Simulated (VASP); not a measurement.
# AlP (F-43m) in VASP: a series of runs

AlP is run at these levels: PBE; tasks: single point.

All numbers are computed with VASP 6.6.1; they aren't measurements. Logs are shortened: lines on timing, memory, paths and dates and some standing lists are left out, and cuts for length are marked.

## Step 1: The cell of the first run

Symmetry: F-43m, No. 216, cubic system. Conventional cell: a = 5.161 Å, b = 5.161 Å, c = 5.161 Å, α = 90.00°, β = 90.00°, γ = 90.00°. Within 3.0 Å of Al (site symmetry -43m) lie 4 P at 2.23 Å. P (site symmetry -43m) has 4 Al at 2.23 Å within 3.0 Å.

## Step 2: Single point, PBE

Contents of INCAR:

```
SYSTEM = AlP
PREC     = Accurate       ! precision mode
ENCUT    = 500            ! plane-wave cutoff, eV
EDIFF    = 1E-6           ! SCF threshold, eV
ISMEAR   = 0              ! smearing method
SIGMA    = 0.01           ! smearing width, eV
LREAL    = .False.        ! projectors in reciprocal space
LASPH    = .True.         ! aspherical terms in the spheres
NELM     = 120            ! most SCF steps
ALGO     = Normal         ! electronic algorithm
ISIF     = 2              ! what is computed and relaxed
LWAVE    = .False.        ! write WAVECAR
LCHARG   = .False.        ! write CHGCAR
GGA      = PE             ! functional
NBANDS   = 11             ! bands
GGA_COMPAT= .False.
```

Contents of KPOINTS:

```
regular mesh
0
Gamma
  2 2 2
  0 0 0
```

Contents of POSCAR:

```
AlP
1.0
    0.0000000000      2.5806706200      2.5806706200
    2.5806706200      0.0000000000      2.5806706200
    2.5806706200      2.5806706200      0.0000000000
Al P
1 1
Direct
    0.0000000000      0.0000000000      0.0000000000
    0.2500000000      0.2500000000      0.2500000000
```

Potentials or basis: VASP PAW PBE potentials, release 64 (Al, P).

Run with:

```console
cat potpaw_PBE.64/Al/POTCAR potpaw_PBE.64/P/POTCAR > POTCAR
mpirun -np 1 vasp_std > vasp.out
```

OUTCAR:

```text
SYSTEM = AlP
   PREC = Accurate
   ENCUT = 500
   EDIFF = 1E-6
   ISMEAR = 0
   LREAL = .False.
   LASPH = .True.
   NELM = 120
   ISIF = 2
   GGA = PE

 ion  position               nearest neighbor table
   1  0.000  0.000  0.000-   2 2.23   2 2.23   2 2.23   2 2.23
   2  0.250  0.250  0.250-   1 2.23   1 2.23   1 2.23   1 2.23

  LATTYP: Found a face centered cubic cell.
 ALAT       =     5.1613412400

  Lattice vectors:

 A1 = (   0.0000000000,   2.5806706200,   2.5806706200)
 A2 = (   2.5806706200,   0.0000000000,   2.5806706200)
 A3 = (   2.5806706200,   2.5806706200,   0.0000000000)

Analysis of symmetry for initial positions (statically):
=====================================================================
 Subroutine PRICEL returns:
 Original cell was already a primitive cell.

 Routine SETGRP: Setting up the symmetry group for a
 face centered cubic supercell.

 Subroutine GETGRP returns: Found 24 space group operations
 (whereof 24 operations were pure point group operations)
 out of a pool of 48 trial point group operations.

The static configuration has the point symmetry T_d .

Analysis of symmetry for dynamics (positions and initial velocities):
=====================================================================
 Subroutine PRICEL returns:
 Original cell was already a primitive cell.

 Routine SETGRP: Setting up the symmetry group for a
 face centered cubic supercell.

 Subroutine GETGRP returns: Found 24 space group operations
 (whereof 24 operations were pure point group operations)
 out of a pool of 48 trial point group operations.

The dynamic configuration has the point symmetry T_d .

 Subroutine INISYM returns: Found 24 space group operations
 (whereof 24 operations are pure point group operations),
 and found     1 'primitive' translations

----------------------------------------------------------------------------------------

                                     Primitive cell

  volume of cell :      34.3738

  direct lattice vectors                    reciprocal lattice vectors
     0.000000000  2.580670620  2.580670620    -0.193748089  0.193748089  0.193748089
     2.580670620  0.000000000  2.580670620     0.193748089 -0.193748089  0.193748089
     2.580670620  2.580670620  0.000000000     0.193748089  0.193748089 -0.193748089

  length of vectors
     3.649619391  3.649619391  3.649619391     0.335581533  0.335581533  0.335581533

  position of ions in fractional coordinates (direct lattice)
     0.000000000  0.000000000  0.000000000
     0.250000000  0.250000000  0.250000000

  ion indices of the primitive-cell ions
   primitive index   ion index
                 1           1
                 2           2

----------------------------------------------------------------------------------------

 KPOINTS: regular mesh

Automatic generation of k-mesh.
 Grid dimensions read from file:
 generate k-points for:    2    2    2

 Generating k-lattice:

  Cartesian coordinates                     Fractional coordinates (reciprocal lattice)
    -0.096874044  0.096874044  0.096874044     0.500000000  0.000000000  0.000000000
     0.096874044 -0.096874044  0.096874044     0.000000000  0.500000000  0.000000000
     0.096874044  0.096874044 -0.096874044     0.000000000  0.000000000  0.500000000

  Length of vectors
     0.167790767  0.167790767  0.167790767

  Shift w.r.t. Gamma in fractional coordinates (k-lattice)
     0.000000000  0.000000000  0.000000000

 Subroutine IBZKPT returns following result:
 ===========================================

 Found      3 irreducible k-points:

 Following reciprocal coordinates:
            Coordinates               Weight
  0.000000  0.000000  0.000000      1.000000
  0.500000  0.000000  0.000000      4.000000
  0.500000  0.500000  0.000000      3.000000
   k-points           NKPTS =      3   k-points in BZ     NKDIM =      3   number of bands    NBANDS=     11
   number of dos      NEDOS =    301   number of ions     NIONS =      2
   total plane-waves  NPLWV =  21952
   dimension x,y,z NGX =    28 NGY =   28 NGZ =   28
   dimension x,y,z NGXF=    56 NGYF=   56 NGZF=   56
   ions per type =               1   1
   NGX,Y,Z   is equivalent  to a cutoff of  12.75, 12.75, 12.75 a.u.
   NGXF,Y,Z  is equivalent  to a cutoff of  25.51, 25.51, 25.51 a.u.
 SYSTEM =  AlP
   PREC   = accura    normal or accurate (medium, high low for compatibility)
   ISTART =      0    job   : 0-new  1-cont  2-samecut
   ICHARG =      2    charge: 1-file 2-atom 10-const
   ISPIN  =      1    spin polarized calculation?
   LNONCOLLINEAR =      F non collinear calculations
   LSORBIT =      F    spin-orbit coupling
   LASPH  =      T    aspherical Exc in radial PAW
   ENCUT  =  500.0 eV  36.75 Ry    6.06 a.u.   6.65  6.65  6.65*2*pi/ulx,y,z
   NELM   =    120;   NELMIN=  2; NELMDL= -5     # of ELM steps
   EDIFF  = 0.1E-05   stopping-criterion for ELM
   LREAL  =      F    real-space projection
   EDIFFG = 0.1E-04   stopping-criterion for IOM
   NSW    =      0    number of steps for IOM
   IBRION =     -1    ionic relax: 0-MD 1-quasi-New 2-CG
   NFREE  =      0    steps in history (QN), initial steepest desc. (CG)
   ISIF   =      2    stress and relaxation
   ISYM   =      2    0-nonsym 1-usesym 2-fastsym
   POTIM  = 0.5000    time-step for ionic-motion
   TEBEG  =    0.0;   TEEND  =   0.0 temperature during run
   PSTRESS=    0.0 pullay stress
   NELECT =       8.0000    total number of electrons
   NUPDOWN=      -1.0000    fix difference up-down
   EMIN   =  10.00;   EMAX   =-10.00  energy-range for DOS
   EFERMI =   0.00;   METHOD = LEGACY
   ISMEAR =     0;   SIGMA  =   0.01  broadening in eV -4-tet -1-fermi 0-gaus
   EFERMI_NEDOS =   21; number of points for ismear=-14 and -15
   IALGO  =     38    algorithm
   IMIX   =      4    mixing-type and parameters
     AMIX     =   0.40;   BMIX     =  1.00
     AMIX_MAG =   1.60;   BMIX_MAG =  1.00
  volume/ion in A,a.u.               =      17.19       115.98
  Fermi-wavevector in a.u.,A,eV,Ry     =   1.006999  1.902952 13.796939  1.014046
  Thomas-Fermi vector in A             =   2.139776
   LORBIT       =      0    0 simple, 1 ext, 2 COOP (PROOUT), +10 PAW based schemes
   GGA     = PE    functional components
   LHFCALC =     F    Hartree Fock is set to
   AEXX    =    0.0000 exact exchange contribution
   IVDW    =     0    specifies the selected vdW correction
   LEPSILON=     F    determine dielectric tensor
   LRPA    =     F    only Hartree local field effects (RPA)
 non-spin polarized calculation
 Gauss-broadening in eV      SIGMA  =   0.01
  energy-cutoff  :      500.00
  volume of cell :       34.37
 maximum number of plane-waves:       893
 NGX is ok and might be reduce to    28
   NGX = 13   NGY = 13   NGZ = 13

 number of electron       8.0000000 magnetization

 Free energy of the ion-electron system (eV)
  ---------------------------------------------------
  ext. energy  EPLUGINS =         0.00000000
  ---------------------------------------------------
  free energy    TOTEN  =        -7.77923667 eV

  energy without entropy =       -7.77923667  energy(sigma->0) =       -7.77923667

 E-fermi :   6.6800     XC(G=0):  -9.7111

 val. band max:        6.6283744767   @ k =   0.0000   0.0000   0.0000
 cond. band min:       7.5947094019   @ k =   0.5000   0.5000   0.0000
 fundamental gap:      0.9663349253
 Fermi energy:         6.6800376613

 k-point     1 :       0.0000    0.0000    0.0000
  band No.  band energies     occupation
      1      -6.0000      2.00000
      2       6.6284      2.00000
      3       6.6284      2.00000
      4       6.6284      2.00000
      5      11.1853      0.00000
      6      11.1853      0.00000
      7      11.1853      0.00000
      8      11.4053      0.00000
      9      15.4284      0.00000
     10      15.4284      0.00000
     11      17.9922      0.00000

 k-point     2 :       0.5000    0.0000    0.0000
  band No.  band energies     occupation
      1      -3.8002      2.00000
      2       0.1133      2.00000
      3       5.7337      2.00000
      4       5.7337      2.00000
      5       9.9369      0.00000
      6      11.2116      0.00000
      7      11.2116      0.00000
      8      15.1602      0.00000
      9      18.5504      0.00000
     10      18.5504      0.00000
     11      20.0772      0.00000

 k-point     3 :       0.5000    0.5000    0.0000
  band No.  band energies     occupation
      1      -2.9120      2.00000
      2       0.5379      2.00000
      3       4.0690      2.00000
      4       4.0690      2.00000
      5       7.5947      0.00000
      6       8.7790      0.00000
      7      18.9475      0.00000
      8      18.9475      0.00000
      9      19.4349      0.00000
     10      19.4349      0.00000
     11      20.0121      0.00000

------------------------ aborting loop because EDIFF is reached ----------------------------------------

  FORCE on cell =-STRESS in cart. coord.  units (eV):
  Direction    XX          YY          ZZ          XY          YZ          ZX
  --------------------------------------------------------------------------------------
  -------------------------------------------------------------------------------------
  Total        7.1466316      7.1466316      7.1466316      0.0000000     -0.0000000      0.0000000
  in kB      333.1073776    333.1073776    333.1073776      0.0000000     -0.0000000      0.0000000
  external PRESSURE =     333.1073776 kB  Pullay stress =       0.0000000 kB

 VOLUME and BASIS-vectors are now :
 -----------------------------------------------------------------------------
  energy-cutoff  :      500.00
  volume of cell :       34.37
      direct lattice vectors                 reciprocal lattice vectors
     0.000000000  2.580670620  2.580670620    -0.193748089  0.193748089  0.193748089
     2.580670620  0.000000000  2.580670620     0.193748089 -0.193748089  0.193748089
     2.580670620  2.580670620  0.000000000     0.193748089  0.193748089 -0.193748089

 POSITION                                       TOTAL-FORCE (eV/Angst)
 -----------------------------------------------------------------------------------
      0.00000      0.00000      0.00000         0.000000      0.000000      0.000000
      1.29034      1.29034      1.29034        -0.000000     -0.000000     -0.000000
 -----------------------------------------------------------------------------------
    total drift:                                0.000000      0.000000     -0.000000

  FREE ENERGIE OF THE ION-ELECTRON SYSTEM (eV)
  ---------------------------------------------------
  free  energy   TOTEN  =        -7.7792366683 eV

  energy  without entropy=       -7.7792366683  energy(sigma->0) =       -7.77923667
```

Wall time 2.8 s (1 thread of AMD EPYC 7R43 (Zen 3), shared host); peak memory 0.1 GiB.

Results:

```
Free energy            : -7.7792 eV
Pressure               : 33.3 GPa
Band gap on the k mesh : 0.97 eV, indirect (least direct gap 3.53 eV)
```

Caveat: the k points lie up to 1.05 Å⁻¹ apart. A k mesh can miss the band edges.

## Step 3: Single point, PBE

Contents of INCAR:

```
PREC = Accurate ; ENCUT = 500
EDIFF = 1E-6 ; ISMEAR = 0
SIGMA = 0.01 ; LREAL = False
LASPH = True ; NELM = 120
ALGO = Normal ; ISIF = 2
LWAVE = False ; LCHARG = False
GGA = PE ; NBANDS = 11
GGA_COMPAT = False
```

Contents of KPOINTS:

```
regular mesh
0
Gamma
  2 2 2
```

POSCAR is that of step 2.

Potentials or basis: VASP PAW PBE potentials, release 64 (Al, P).

Run with:

```console
cat potpaw_PBE.64/Al/POTCAR potpaw_PBE.64/P/POTCAR > POTCAR
mpirun -np 1 vasp_std > vasp.out
```

It took 3 s on 1 thread of AMD EPYC 7R43 (Zen 3), shared host; peak memory 0.11 GiB.

Results (log left out):

```yaml
Free_energy: -7.7792 eV
Pressure: 33.3 GPa
Band_gap_on_the_k_mesh: 0.97 eV, indirect (least direct gap 3.53 eV)
```

Levels at points of the mesh, in eV from the valence-band top:
```
           k point  band 1  band 2  band 3  band 4  band 5  band 6  band 7  band 8  band 9
(0.00, 0.00, 0.00)  -12.63    0.00    0.00    0.00    4.56    4.56    4.56    4.78    8.80
(0.50, 0.00, 0.00)  -10.43   -6.52   -0.89   -0.89    3.31    4.58    4.58    8.53   11.92
(0.50, 0.50, 0.00)   -9.54   -6.09   -2.56   -2.56    0.97    2.15   12.32   12.32   12.81
```

Caveat: the k points lie up to 1.05 Å⁻¹ apart. A hybrid or GW would open this gap; PBE tends to underestimate it.

## Step 4: Single point, PBE

This run uses another cell than the first one, of 19.38 Å³/atom, 1.128 times its volume.

Contents of INCAR:

```
SYSTEM = AlP
ALGO = Normal
EDIFF = 1E-6
ENCUT = 500
GGA = PE
GGA_COMPAT = .FALSE.
ISIF = 2
ISMEAR = 0
LASPH = .TRUE.
LCHARG = .FALSE.
LREAL = .FALSE.
LWAVE = .FALSE.
NBANDS = 11
NELM = 120
PREC = Accurate
SIGMA = 0.01
```

Contents of KPOINTS:

```
k-points
0
G
  2 2 2
  0 0 0
```

Contents of POSCAR:

```
AlP
1.0
    0.0000000000      2.6861190000      2.6861190000
    2.6861190000      0.0000000000      2.6861190000
    2.6861190000      2.6861190000      0.0000000000
Al P
1 1
Direct
    0.0000000000      0.0000000000      0.0000000000
    0.2500000000      0.2500000000      0.2500000000
```

Run with:

```console
cat potpaw_PBE.64/Al/POTCAR potpaw_PBE.64/P/POTCAR > POTCAR
mpirun -np 1 vasp_std > vasp.out
```

Wall time 3 s (1 thread of AMD EPYC 7R43 (Zen 3), shared host); peak memory 0.11 GiB.

It converged, with:

* Free energy: -8.4049 eV
* Pressure: 14.0 GPa
* Band gap on the k mesh: 1.27 eV, indirect (least direct gap 3.56 eV)

Levels at points of the mesh, in eV from the valence-band top:
| k point | band 1 | band 2 | band 3 | band 4 | band 5 | band 6 | band 7 | band 8 |
| --- | --- | --- | --- | --- | --- | --- | --- | --- |
| (0.00, 0.00, 0.00) | -11.84 | 0.00 | 0.00 | 0.00 | 3.70 | 4.40 | 4.40 | 4.40 |
| (0.50, 0.00, 0.00) | -9.98 | -5.90 | -0.83 | -0.83 | 2.86 | 4.60 | 4.60 | 8.28 |
| (0.50, 0.50, 0.00) | -9.22 | -5.63 | -2.29 | -2.29 | 1.27 | 2.26 | 11.36 | 11.36 |

Caveat: the k points lie up to 1.01 Å⁻¹ apart. A k mesh can miss the band edges.

## Step 5: Single point, PBE

This run uses another cell than the first one, of 19.38 Å³/atom, 1.128 times its volume.

Contents of INCAR:

```
PREC     = Accurate       # precision mode
ENCUT    = 500            # plane-wave cutoff, eV
EDIFF    = 1E-6           # SCF threshold, eV
ISMEAR   = 0              # smearing method
SIGMA    = 0.01           # smearing width, eV
LREAL    = F              # projectors in reciprocal space
LASPH    = T              # aspherical terms in the spheres
NELM     = 120            # most SCF steps
ALGO     = Normal         # electronic algorithm
ISIF     = 2              # what is computed and relaxed
LWAVE    = F              # write WAVECAR
LCHARG   = F              # write CHGCAR
GGA      = PE             # functional
NBANDS   = 11             # bands
GGA_COMPAT= F
```

Contents of KPOINTS:

```
Automatic mesh
0
Gamma
  2 2 2
```

POSCAR is that of step 4.

Run with:

```console
cat potpaw_PBE.64/Al/POTCAR potpaw_PBE.64/P/POTCAR > POTCAR
mpirun -np 1 vasp_std > vasp.out
```

It took 3 s on 1 thread of AMD EPYC 7R43 (Zen 3), shared host; peak memory 0.11 GiB.

Results (log left out):

* Free energy: -8.4049 eV
* Pressure: 14.0 GPa
* Band gap on the k mesh: 1.27 eV, indirect (least direct gap 3.56 eV)

Levels at points of the mesh, in eV from the valence-band top:
```tsv
k point	band 1	band 2	band 3	band 4	band 5	band 6	band 7	band 8
(0.00, 0.00, 0.00)	-11.84	0.00	0.00	0.00	3.70	4.40	4.40	4.40
(0.50, 0.00, 0.00)	-9.98	-5.90	-0.83	-0.83	2.86	4.60	4.60	8.28
(0.50, 0.50, 0.00)	-9.22	-5.63	-2.29	-2.29	1.27	2.26	11.36	11.36
```

Caveat: the k points lie up to 1.01 Å⁻¹ apart.
